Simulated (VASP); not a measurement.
# GaO3 (Fm-3m) in VASP: further runs

Runs on GaO3. Level: PBE. Tasks: single point, relaxation of cell and atoms.

Program: VASP 6.6.1. These are calculated values, not measurements. Logs are shortened: lines on timing, memory, paths and dates and some standing lists are left out, and cuts for length are marked.

## Step 1: The cell of the first run

Symmetry: Fm-3m, No. 225, cubic system. Conventional cell: a = 5.205 Å, b = 5.205 Å, c = 5.205 Å, α = 90.00°, β = 90.00°, γ = 90.00°. Ga (site symmetry m-3m) has 14 O at 2.25 to 2.60 Å within 3.0 Å. Within 3.0 Å of O (site symmetry -43m) lie 4 Ga at 2.25 Å and 10 O at 2.25 to 2.60 Å. Within 3.0 Å of O (site symmetry m-3m) lie 8 O at 2.25 Å and 6 Ga at 2.60 Å.

The cell was generated, and may not be a known phase.

## Step 2: Single point, PBE

Input file INCAR:

```
PREC = Accurate ; ENCUT = 600
EDIFF = 1E-6 ; ISMEAR = 0
SIGMA = 0.2 ; LREAL = False
LASPH = True ; NELM = 120
ALGO = Normal ; ISIF = 2
LWAVE = False ; LCHARG = True
GGA = PE ; LELF = True
LVHAR = True ; NBANDS = 24
GGA_COMPAT = False
```

Input file KPOINTS:

```
regular mesh
0
Gamma
  5 5 5
```

Input file POSCAR:

```
GaO3
1.0
    0.0000000000      2.6023449001      2.6023449001
    2.6023449001      0.0000000000      2.6023449001
    2.6023449001      2.6023449001      0.0000000000
Ga O
1 3
Direct
    0.0000000000      0.0000000000      0.0000000000
    0.2500000000      0.2500000000      0.2500000000
    0.7500000000      0.7500000000      0.7500000000
    0.5000000000      0.5000000000      0.5000000000
```

Potentials or basis: VASP PAW PBE potentials, release 64 (Ga_d, O).

Command:

```
$ cat potpaw_PBE.64/Ga_d/POTCAR potpaw_PBE.64/O/POTCAR > POTCAR
$ mpirun -np 1 vasp_std > vasp.out
```

OUTCAR:

```text
PREC = Accurate
   ENCUT = 600
   EDIFF = 1E-6
   ISMEAR = 0
   LREAL = False
   LASPH = True
   NELM = 120
   ISIF = 2
   GGA = PE

 ion  position               nearest neighbor table
   1  0.000  0.000  0.000-   3 2.25   3 2.25   3 2.25   2 2.25   3 2.25   2 2.25   2 2.25   2 2.25

   2  0.250  0.250  0.250-   1 2.25   1 2.25   1 2.25   1 2.25
   3  0.750  0.750  0.750-   1 2.25   1 2.25   1 2.25   1 2.25
   4  0.500  0.500  0.500-

  LATTYP: Found a face centered cubic cell.
 ALAT       =     5.2046898002

  Lattice vectors:

 A1 = (   0.0000000000,   2.6023449001,   2.6023449001)
 A2 = (   2.6023449001,   0.0000000000,   2.6023449001)
 A3 = (   2.6023449001,   2.6023449001,   0.0000000000)

Analysis of symmetry for initial positions (statically):
=====================================================================
 Subroutine PRICEL returns:
 Original cell was already a primitive cell.

 Routine SETGRP: Setting up the symmetry group for a
 face centered cubic supercell.

 Subroutine GETGRP returns: Found 48 space group operations
 (whereof 48 operations were pure point group operations)
 out of a pool of 48 trial point group operations.

The static configuration has the point symmetry O_h .

Analysis of symmetry for dynamics (positions and initial velocities):
=====================================================================
 Subroutine PRICEL returns:
 Original cell was already a primitive cell.

 Routine SETGRP: Setting up the symmetry group for a
 face centered cubic supercell.

 Subroutine GETGRP returns: Found 48 space group operations
 (whereof 48 operations were pure point group operations)
 out of a pool of 48 trial point group operations.

The dynamic configuration has the point symmetry O_h .

 Subroutine INISYM returns: Found 48 space group operations
 (whereof 48 operations are pure point group operations),
 and found     1 'primitive' translations

----------------------------------------------------------------------------------------

                                     Primitive cell

  volume of cell :      35.2472

  direct lattice vectors                    reciprocal lattice vectors
     0.000000000  2.602344900  2.602344900    -0.192134409  0.192134409  0.192134409
     2.602344900  0.000000000  2.602344900     0.192134409 -0.192134409  0.192134409
     2.602344900  2.602344900  0.000000000     0.192134409  0.192134409 -0.192134409

  length of vectors
     3.680271452  3.680271452  3.680271452     0.332786559  0.332786559  0.332786559

  position of ions in fractional coordinates (direct lattice)
     0.000000000  0.000000000  0.000000000
     0.250000000  0.250000000  0.250000000
     0.750000000  0.750000000  0.750000000
     0.500000000  0.500000000  0.500000000

  ion indices of the primitive-cell ions
   primitive index   ion index
                 1           1
                 2           2
                 3           3
                 4           4

----------------------------------------------------------------------------------------

 KPOINTS: regular mesh

Automatic generation of k-mesh.
 Grid dimensions read from file:
 generate k-points for:    5    5    5

 Generating k-lattice:

  Cartesian coordinates                     Fractional coordinates (reciprocal lattice)
    -0.038426882  0.038426882  0.038426882     0.200000000  0.000000000  0.000000000
     0.038426882 -0.038426882  0.038426882     0.000000000  0.200000000  0.000000000
     0.038426882  0.038426882 -0.038426882     0.000000000  0.000000000  0.200000000

  Length of vectors
     0.066557312  0.066557312  0.066557312

  Shift w.r.t. Gamma in fractional coordinates (k-lattice)
     0.000000000  0.000000000  0.000000000

 Subroutine IBZKPT returns following result:
 ===========================================

 Found     10 irreducible k-points:

 Following reciprocal coordinates:
            Coordinates               Weight
  0.000000  0.000000  0.000000      1.000000
  0.200000  0.000000  0.000000      8.000000
  0.400000  0.000000  0.000000      8.000000
  0.200000  0.200000  0.000000      6.000000
  0.400000  0.200000  0.000000     24.000000
 -0.400000  0.200000  0.000000     24.000000
 -0.200000  0.200000  0.000000     12.000000
  0.400000  0.400000  0.000000      6.000000
 -0.400000  0.400000  0.000000     12.000000
 -0.400000  0.400000  0.200000     24.000000
   k-points           NKPTS =     10   k-points in BZ     NKDIM =     10   number of bands    NBANDS=     24
   number of dos      NEDOS =    301   number of ions     NIONS =      4
   total plane-waves  NPLWV =  27000
   dimension x,y,z NGX =    30 NGY =   30 NGZ =   30
   dimension x,y,z NGXF=    60 NGYF=   60 NGZF=   60
   ions per type =               1   3
   NGX,Y,Z   is equivalent  to a cutoff of  13.55, 13.55, 13.55 a.u.
   NGXF,Y,Z  is equivalent  to a cutoff of  27.10, 27.10, 27.10 a.u.
 SYSTEM =  unknown system
   PREC   = accura    normal or accurate (medium, high low for compatibility)
   ISTART =      0    job   : 0-new  1-cont  2-samecut
   ICHARG =      2    charge: 1-file 2-atom 10-const
   ISPIN  =      1    spin polarized calculation?
   LNONCOLLINEAR =      F non collinear calculations
   LSORBIT =      F    spin-orbit coupling
   LASPH  =      T    aspherical Exc in radial PAW
   ENCUT  =  600.0 eV  44.10 Ry    6.64 a.u.   7.35  7.35  7.35*2*pi/ulx,y,z
   NELM   =    120;   NELMIN=  2; NELMDL= -5     # of ELM steps
   EDIFF  = 0.1E-05   stopping-criterion for ELM
   LREAL  =      F    real-space projection
   EDIFFG = 0.1E-04   stopping-criterion for IOM
   NSW    =      0    number of steps for IOM
   IBRION =     -1    ionic relax: 0-MD 1-quasi-New 2-CG
   NFREE  =      0    steps in history (QN), initial steepest desc. (CG)
   ISIF   =      2    stress and relaxation
   ISYM   =      2    0-nonsym 1-usesym 2-fastsym
   POTIM  = 0.5000    time-step for ionic-motion
   TEBEG  =    0.0;   TEEND  =   0.0 temperature during run
   PSTRESS=    0.0 pullay stress
   NELECT =      31.0000    total number of electrons
   NUPDOWN=      -1.0000    fix difference up-down
   EMIN   =  10.00;   EMAX   =-10.00  energy-range for DOS
   EFERMI =   0.00;   METHOD = LEGACY
   ISMEAR =     0;   SIGMA  =   0.20  broadening in eV -4-tet -1-fermi 0-gaus
   EFERMI_NEDOS =   21; number of points for ismear=-14 and -15
   IALGO  =     38    algorithm
   IMIX   =      4    mixing-type and parameters
     AMIX     =   0.40;   BMIX     =  1.00
     AMIX_MAG =   1.60;   BMIX_MAG =  1.00
  volume/ion in A,a.u.               =       8.81        59.46
  Fermi-wavevector in a.u.,A,eV,Ry     =   1.568510  2.964054 33.473362  2.460223
  Thomas-Fermi vector in A             =   2.670530
   LORBIT       =      0    0 simple, 1 ext, 2 COOP (PROOUT), +10 PAW based schemes
   GGA     = PE    functional components
   LHFCALC =     F    Hartree Fock is set to
   AEXX    =    0.0000 exact exchange contribution
   IVDW    =     0    specifies the selected vdW correction
   LEPSILON=     F    determine dielectric tensor
   LRPA    =     F    only Hartree local field effects (RPA)
 non-spin polarized calculation
 Gauss-broadening in eV      SIGMA  =   0.20
  energy-cutoff  :      600.00
  volume of cell :       35.25
 maximum number of plane-waves:      1243
 NGX is ok and might be reduce to    30

 number of electron      30.9999996 magnetization

 Free energy of the ion-electron system (eV)
  ---------------------------------------------------
  ext. energy  EPLUGINS =         0.00000000
  ---------------------------------------------------
  free energy    TOTEN  =       -15.97005736 eV

  energy without entropy =      -15.87389871  energy(sigma->0) =      -15.92197804

 E-fermi :   4.7946     XC(G=0): -12.5399

 val. band max:        4.7577416124   @ k =   0.4000   0.0000   0.0000
 cond. band min:       4.8022813727   @ k =  -0.4000   0.4000   0.0000
 fundamental gap:      0.0445397603
 Fermi energy:         4.7945786879

 k-point     1 :       0.0000    0.0000    0.0000
  band No.  band energies     occupation
      1     -15.5347      2.00000
      2     -11.2248      2.00000
      3     -10.2537      2.00000
      4      -9.2330      2.00000
      5      -9.2330      2.00000
      6      -9.2330      2.00000
[... 16 lines left out ...]
     23      19.0621      0.00000
     24      26.4596      0.00000

 k-point     2 :       0.2000    0.0000    0.0000
  band No.  band energies     occupation
      1     -15.1475      2.00000
      2     -11.6187      2.00000
      3     -10.5636      2.00000
      4      -9.2162      2.00000
      5      -9.2162      2.00000
      6      -9.1178      2.00000
[... 16 lines left out ...]
     23      20.5753      0.00000
     24      25.7379      0.00000

 k-point     3 :       0.4000    0.0000    0.0000
  band No.  band energies     occupation
      1     -14.1495      2.00000
      2     -12.5764      2.00000
      3     -10.9819      2.00000
      4      -9.2060      2.00000
      5      -9.2060      2.00000
      6      -9.1091      2.00000
[... 16 lines left out ...]
     23      23.4046      0.00000
     24      25.5043      0.00000

 k-point     4 :       0.2000    0.2000    0.0000
  band No.  band energies     occupation
      1     -15.0194      2.00000
      2     -11.6807      2.00000
      3     -10.7241      2.00000
      4      -9.1993      2.00000
      5      -9.1993      2.00000
      6      -9.1044      2.00000
[... 16 lines left out ...]
     23      21.5032      0.00000
     24      24.6580      0.00000

 k-point     5 :       0.4000    0.2000    0.0000
  band No.  band energies     occupation
      1     -14.2166      2.00000
      2     -12.2282      2.00000
      3     -11.3212      2.00000
      4      -9.1773      2.00000
      5      -9.1267      2.00000
      6      -9.0997      2.00000
[... 16 lines left out ...]
     23      23.0070      0.00000
     24      23.6739      0.00000

 k-point     6 :      -0.4000    0.2000    0.0000
  band No.  band energies     occupation
      1     -13.5703      2.00000
      2     -12.7802      2.00000
      3     -11.5267      2.00000
      4      -9.1763      2.00000
      5      -9.1155      2.00000
      6      -9.0768      2.00000
[... 16 lines left out ...]
     23      24.3133      0.00000
     24      24.8054      0.00000

 k-point     7 :      -0.2000    0.2000    0.0000
  band No.  band energies     occupation
      1     -14.5510      2.00000
      2     -12.0243      2.00000
      3     -11.0869      2.00000
      4      -9.1903      2.00000
      5      -9.1366      2.00000
      6      -9.1096      2.00000
[... 16 lines left out ...]
     23      22.9691      0.00000
     24      25.0872      0.00000

 k-point     8 :       0.4000    0.4000    0.0000
  band No.  band energies     occupation
      1     -13.6768      2.00000
      2     -12.2346      2.00000
      3     -11.9922      2.00000
      4      -9.1361      2.00000
      5      -9.1361      2.00000
      6      -9.0914      2.00000
[... 16 lines left out ...]
     23      22.3239      0.00000
     24      22.5556      0.00000

 k-point     9 :      -0.4000    0.4000    0.0000
  band No.  band energies     occupation
      1     -12.8991      2.00000
      2     -12.7754      2.00000
      3     -12.2836      2.00000
      4      -9.1326      2.00000
      5      -9.1046      2.00000
      6      -9.0588      2.00000
[... 16 lines left out ...]
     23      22.5326      0.00000
     24      24.2014      0.00000

 k-point    10 :      -0.4000    0.4000    0.2000
  band No.  band energies     occupation
      1     -13.3744      2.00000
      2     -12.4989      2.00000
      3     -12.0519      2.00000
      4      -9.1376      2.00000
      5      -9.1211      2.00000
      6      -9.0454      2.00000
[... 16 lines left out ...]
     23      23.3466      0.00000
     24      23.8045      0.00000

------------------------ aborting loop because EDIFF is reached ----------------------------------------

  FORCE on cell =-STRESS in cart. coord.  units (eV):
  Direction    XX          YY          ZZ          XY          YZ          ZX
  --------------------------------------------------------------------------------------
  -------------------------------------------------------------------------------------
  Total        0.0244729      0.0244729      0.0244729      0.0000000     -0.0000000      0.0000000
  in kB        1.1124289      1.1124289      1.1124289      0.0000000     -0.0000000      0.0000000
  external PRESSURE =       1.1124289 kB  Pullay stress =       0.0000000 kB

 VOLUME and BASIS-vectors are now :
 -----------------------------------------------------------------------------
  energy-cutoff  :      600.00
  volume of cell :       35.25
      direct lattice vectors                 reciprocal lattice vectors
     0.000000000  2.602344900  2.602344900    -0.192134409  0.192134409  0.192134409
     2.602344900  0.000000000  2.602344900     0.192134409 -0.192134409  0.192134409
     2.602344900  2.602344900  0.000000000     0.192134409  0.192134409 -0.192134409

 POSITION                                       TOTAL-FORCE (eV/Angst)
 -----------------------------------------------------------------------------------
      0.00000      0.00000      0.00000         0.000000     -0.000000      0.000000
      1.30117      1.30117      1.30117         0.000000      0.000000      0.000000
      3.90352      3.90352      3.90352        -0.000000     -0.000000     -0.000000
      2.60234      2.60234      2.60234         0.000000     -0.000000      0.000000
 -----------------------------------------------------------------------------------
    total drift:                                0.000000     -0.000000     -0.000000

  FREE ENERGIE OF THE ION-ELECTRON SYSTEM (eV)
  ---------------------------------------------------
  free  energy   TOTEN  =       -15.9700573621 eV

  energy  without entropy=      -15.8738987126  energy(sigma->0) =      -15.92197804
```

It took 18 s on 1 thread of Intel Xeon 8481C, shared host; peak memory 0.17 GiB.

What came out:

```yaml
Free_energy: -15.9701 eV
Pressure: 0.1 GPa
Band_gap_on_the_k_mesh: zero (an odd number of electrons rules out a gap without spin polarisation)
```

Levels at points of the mesh, in eV from the Fermi level:
| k point | band 13 | band 14 | band 15 | band 16 | band 17 | band 18 |
| --- | --- | --- | --- | --- | --- | --- |
| (0.00, 0.00, 0.00) | -3.10 | -3.10 | -0.75 | -0.75 | -0.75 | 0.88 |

Caveat: the k points lie up to 0.42 Å⁻¹ apart, too coarse for converged energies and pressures of a metal; an odd number of electrons without spin polarisation forces a metal; a magnetic or distorted state may lie lower.

## Step 3: Relaxation of cell and atoms, PBE

This run uses another cell than the first one, of 14.29 Å³/atom.

Input file INCAR:

```
PREC     = Accurate       # precision mode
ENCUT    = 600            # plane-wave cutoff, eV
EDIFF    = 1E-7           # SCF threshold, eV
ISMEAR   = 0              # smearing method
SIGMA    = 0.2            # smearing width, eV
LREAL    = False          # projectors in reciprocal space
LASPH    = True           # aspherical terms in the spheres
NELM     = 120            # most SCF steps
ALGO     = Normal         # electronic algorithm
ISIF     = 3              # what is computed and relaxed
LWAVE    = False          # write WAVECAR
LCHARG   = False          # write CHGCAR
GGA      = PE             # functional
IBRION   = 2              # ionic algorithm
NSW      = 36             # ionic steps
EDIFFG   = -0.08          # ionic threshold
GGA_COMPAT= False        
NELMIN   = 4
```

Input file KPOINTS:

```
regular mesh
0
Gamma
  6 6 6
```

Input file POSCAR:

```
GaO3
1.0
    0.0000000000      3.0571307400      3.0571307400
    3.0571307400      0.0000000000      3.0571307400
    3.0571307400      3.0571307400      0.0000000000
Ga O
1 3
Direct
    0.5000000000      0.5000000000      0.5000000000
    0.0000000000      0.0000000000      0.0000000000
    0.2500000000      0.2500000000      0.2500000000
    0.7500000000      0.7500000000      0.7500000000
```

Potentials or basis: VASP PAW PBE potentials, release 64 (Ga_d, O).

Command:

```
$ cat potpaw_PBE.64/Ga_d/POTCAR potpaw_PBE.64/O/POTCAR > POTCAR
$ mpirun -np 1 vasp_std > vasp.out
```

Run time: 67 s. Hardware: 1 thread of Intel Xeon (Emerald Rapids), shared host; peak memory 0.22 GiB.

It converged, with:

```
Free energy                           : -16.0098 eV
Relaxed volume                        : 8.78 Å³/atom
Relaxed cell                          : a = 3.676 Å, b = 3.676 Å, c = 3.676 Å, α = 60.00°, β = 60.00°, γ = 60.00°
Space group after relaxing (to 0.1 Å) : Fm-3m (No. 225)
Energy gained by relaxing             : 677.7 meV/atom
Ionic steps                           : 4
Pressure after relaxing               : 0.9 GPa
Band gap on the k mesh                : zero (an odd number of electrons rules out a gap without spin polarisation)
```

Step by step:
| step | energy change (eV) | largest force (eV/Å) | pressure (GPa) | volume (Å³) |
| --- | --- | --- | --- | --- |
| 1 | 0.0000 | 0.0000 | -24.18 | 57.14 |
| 2 | -2.3442 | 0.0000 | -17.48 | 41.10 |
| 3 | -2.7049 | 0.0000 | -3.01 | 36.00 |
| 4 | -2.7107 | 0.0000 | 0.90 | 35.14 |

Final structure:
```
Ga O
1.0
     0.00000    2.59968    2.59968
     2.59968    0.00000    2.59968
     2.59968    2.59968    0.00000
Ga O
1 3
Direct
  0.50000 0.50000 0.50000
  0.00000 0.00000 0.00000
  0.25000 0.25000 0.25000
  0.75000 0.75000 0.75000
```

Levels at points of the mesh, in eV from the Fermi level:
| k point | band 13 | band 14 | band 15 | band 16 | band 17 | band 18 |
| --- | --- | --- | --- | --- | --- | --- |
| (0.00, 0.00, 0.00) | -3.10 | -3.10 | -0.75 | -0.75 | -0.75 | 0.91 |
| (0.50, 0.00, 0.00) | -3.11 | -2.28 | -0.02 | 0.32 | 0.32 | 3.98 |
| (0.50, 0.50, 0.00) | -0.67 | -0.67 | -0.38 | 0.33 | 0.33 | 3.57 |

Caveat: the volume moved by over 15 % at a fixed basis, so the end points are rough; an odd number of electrons without spin polarisation forces a metal; a magnetic or distorted state may lie lower.

The gap in the log of VASP goes by the Fermi energy; the results here count the filled bands.